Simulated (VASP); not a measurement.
A run of VASP 6.6.1 is set up as follows.

The input POSCAR:

```
Lu
1.0
    3.0754368831      0.0000000000      0.0000000000
   -1.5377184415      2.6634064685      0.0000000000
    0.0000000000      0.0000000000      4.9283333599
Lu
2
Direct
    0.3333333333      0.6666666667      0.2500000000
    0.6666666667      0.3333333333      0.7500000000
```

The input INCAR.step1:

```
  ALGO = Normal
  EDIFF = 1E-4
  ENCUT = 520
  GGA = PE
  ISMEAR = 1
  LASPH = T
  LCHARG = F
  LREAL = F
  LWAVE = T
  NBANDS = 32
  NELM = 80
  PREC = Accurate
  SIGMA = 0.05
```

The input INCAR.step2:

```
  ALGO = Normal
  EDIFF = 1E-7
  ENCUT = 520
  ISIF = 2
  ISMEAR = 1
  ISTART = 1
  LASPH = T
  LCHARG = T
  LELF = T
  LMIXTAU = T
  LREAL = F
  LVHAR = T
  LWAVE = F
  METAGGA = R2SCAN
  NBANDS = 32
  NELM = 80
  PREC = Accurate
  SIGMA = 0.05
```

KPOINTS

```
k-points
0
Gamma
  7 7 4
```

Potentials or basis: VASP PAW PBE potentials, release 64 (Lu).

Command:

```sh
$ cat potpaw_PBE.64/Lu/POTCAR > POTCAR
$ cp INCAR.step1 INCAR
$ mpirun -np 1 vasp_std > vasp.out
$ cp INCAR.step2 INCAR
$ mpirun -np 1 vasp_std > vasp.out
```

Task: Predict the pressure.

Result: 31.0 GPa.

Task: Predict the band gap on the k mesh.

Result: Zero (bands 25 and 26 overlap by 2.58 eV).

Caveat: the cell stands under pressure; the PAW data sets were made with another functional, which shifts forces and pressure a little; spin-orbit coupling is left out, which moves the levels of the heavy elements.

Run time: the r2SCAN single point behind this (2 atoms in its input) took 1.8 min on one MPI rank of Intel Xeon Platinum 8259CL (Skylake/Cascade Lake). The host was shared with other jobs.
